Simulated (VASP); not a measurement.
Here is a VASP 6.6.1 calculation.

INCAR

```
SYSTEM = SrB
PREC = Accurate
ENCUT = 500
EDIFF = 1E-6
ISMEAR = 0
SIGMA = 0.1
LREAL = .FALSE.
LASPH = .TRUE.
NELM = 120
ALGO = Normal
ISIF = 2
LWAVE = .FALSE.
LCHARG = .TRUE.
GGA = PE
LELF = .TRUE.
LVHAR = .TRUE.
NBANDS = 14
GGA_COMPAT = .FALSE.
```

KPOINTS

```
regular mesh
0
G
  16 16 16
  0 0 0
```

File POSCAR:

```
SrB
1.0
    3.5010227149      0.0000000000      0.0000000000
    0.0000000000      3.5010227149      0.0000000000
    0.0000000000      0.0000000000      3.5010227149
Sr B
1 1
Direct
    0.5000000000      0.5000000000      0.5000000000
    0.0000000000      0.0000000000      0.0000000000
```

Potentials or basis: VASP PAW PBE potentials, release 64 (Sr_sv, B).

Command:

```sh
$ cat potpaw_PBE.64/Sr_sv/POTCAR potpaw_PBE.64/B/POTCAR > POTCAR
$ mpirun -np 1 vasp_std > vasp.out
```

**Question.** Estimate the pressure.

**Answer.** 0.2 GPa.

**Question.** Estimate the band gap on the k mesh.

**Answer.** Zero (an odd number of electrons rules out a gap without spin polarisation).

Caveat: an odd number of electrons without spin polarisation forces a metal; a magnetic or distorted state may lie lower.

Run time: the PBE single point behind this (2 atoms in its input) took 69 s on one MPI rank of Intel Xeon 8481C. The host was shared with other jobs.
